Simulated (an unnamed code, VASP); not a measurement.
Ru: VASP beside the unnamed code

Contents of POSCAR:

```
Ru
1.0
    2.7035929100      0.0000000000      0.0000000000
    1.3517964550      2.3413801420      0.0000000000
    0.0000000000      0.0000000000     26.6552392110
Ru
6
Direct
    0.6666666667      0.6666666667      0.3001286140
    0.0000000000      0.0000000000      0.3800771684
    0.6666666667      0.6666666667      0.4600257228
    0.0000000000      0.0000000000      0.5399742772
    0.6666666667      0.6666666667      0.6199228316
    0.0000000000      0.0000000000      0.6998713860
```

File INCAR.step1:

```
SYSTEM = Ru
PREC = Accurate
ENCUT = 440
ISMEAR = 1
SIGMA = 0.1
LREAL = .False.
LASPH = .True.
NELM = 120
LDIPOL = .True.
IDIPOL = 3
DIPOL = 0.5 0.5 0.500
NBANDS = 51
GGA = PE
ALGO = Normal
EDIFF = 1E-5
LWAVE = .True.
LCHARG = .False.
GGA_COMPAT = .False.
NELMDL = -8
```

File INCAR.step2:

```
SYSTEM = Ru
PREC = Accurate
ENCUT = 440
EDIFF = 1E-6
ISMEAR = 1
SIGMA = 0.1
LREAL = .False.
LASPH = .True.
NELM = 120
ALGO = Normal
ISIF = 2
LWAVE = .False.
LCHARG = .False.
LDIPOL = .True.
IDIPOL = 3
DIPOL = 0.5 0.5 0.500
METAGGA = R2SCAN
LMIXTAU = .True.
NBANDS = 51
ISTART = 1
GGA_COMPAT = .False.
```

File KPOINTS:

```
Automatic mesh
0
Gamma
  14 14 1
  0 0 0
```

Input for the unnamed code:

```yaml
crystal:
  lattice:
    - [2.70359291, 0.0, 0.0]
    - [1.351796455, 2.341380142, 0.0]
    - [0.0, 0.0, 26.655239211]
  atoms:
    - { symbol: Ru, position: [0.6666666667, 0.6666666667, 0.300128614] }
    - { symbol: Ru, position: [0.0, 0.0, 0.3800771684] }
    - { symbol: Ru, position: [0.6666666667, 0.6666666667, 0.4600257228] }
    - { symbol: Ru, position: [0.0, 0.0, 0.5399742772] }
    - { symbol: Ru, position: [0.6666666667, 0.6666666667, 0.6199228316] }
    - { symbol: Ru, position: [0.0, 0.0, 0.699871386] }
kpoints:
  mp_grid: { grid: [14, 14, 1] }
scf:
  occupations: { method: cold, width: 0.1 }
hamiltonian:
  xc: r2scan
  pseudopotentials: { kind: paw }
output:
  forces: true
  stress: false
  populations: false
efield:
  axis: 3
  dipole_correction: true
```

Alike in both runs: task single point; functional r2SCAN; k mesh 14 × 14 × 1; no spin polarisation.

|  | VASP | unnamed code |
| --- | --- | --- |
| version | VASP 6.6.1 | unnamed code |
| potentials or method | VASP PAW PBE potentials, release 64 (Ru_pv) | plane-wave PAW, scalar-relativistic |
| plane-wave cutoff (eV) | 440 | 500 |
| occupations | methfessel-paxton of order 1, width 0.1 eV | cold, width 0.1 eV |
| valence electrons in the cell | 84 | 96 |

```csv
,VASP,unnamed code,unnamed code less VASP
rms of the force components (eV/Å),0.406,0.420,+0.0139
```

VASP's potentials were made for PBE, not for r2SCAN. Atom by atom the forces differ by 0.022 eV/Å (rms over components). VASP's potentials hold 84 valence electrons a cell and the unnamed code's 96, so a difference there can come from the potentials and not from the codes.

How long it took:

|  | VASP | unnamed code |
| --- | --- | --- |
| wall time | not given | 34 s |
| run on | 1 core | 2 threads |
| processor | virtual AMD Turin | Intel Xeon at 2.3 GHz |
| launch command | `mpirun -np 1 vasp_std > vasp.out` | `dft run input.yaml --threads 2 --pin off --max-ram 4096MiB --backend cpu --events-out ev --progress --plain --runs-dir out` |

Each time is that of a single run on a host shared with other jobs, which can slow it. A run may also have computed things that aren't shown. The unnamed code was a development build.
